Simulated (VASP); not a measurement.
Runs of VASP 6.6.1 on Ti. The structure is that of space group Fm-3m (No. 225), or close to it. The cells are those of the table. 

```csv
cell,gap on the mesh (eV),pressure (GPa)
"a = 2.870, b = 2.870, c = 2.906 Å, angles 59.6, 59.6, 60.8°, 1 atom",none,3.4
"a = 2.907, b = 2.907, c = 2.834 Å, angles 60.8, 60.8, 58.3°, 1 atom",none,3.4
"a = 2.945, b = 2.945, c = 2.834 Å, angles 61.2, 61.2, 57.5°, 1 atom",none,0.5
"a = 2.943, b = 2.943, c = 2.979 Å, angles 59.6, 59.6, 60.8°, 1 atom",none,-4.7
"a = 2.870, b = 2.870, c = 2.834 Å, angles 60.4, 60.4, 59.2°, 1 atom",none,(a)
"a = 2.980, b = 2.980, c = 2.906 Å, angles 60.8, 60.8, 58.4°, 1 atom",none,-4.7
```

Alike in all rows: task single point; level r2SCAN; potentials or basis VASP PAW PBE potentials, release 64 (Ti_sv); no spin polarisation; k mesh 26 × 26 × 26; cutoff (eV) 520; smearing gaussian 0.15 eV.

**Question.** Estimate the missing entries.

**Answer.** (a) 6.6.

Caveats: the PAW data sets were made with another functional, which shifts forces and pressure a little; the cell stands under pressure (at least some runs); the cell stands under tension (at least some runs).

A gap of «none» marks levels without a gap at the run's occupations.

Run times: 6 timed runs behind this (r2SCAN single point) took 4.7 to 10 min of wall time each (median 6.1 min), on one MPI rank of various Intel Xeon processors. Launch command: `mpirun -np 1 vasp_std > vasp.out`. The hosts were shared with other jobs.
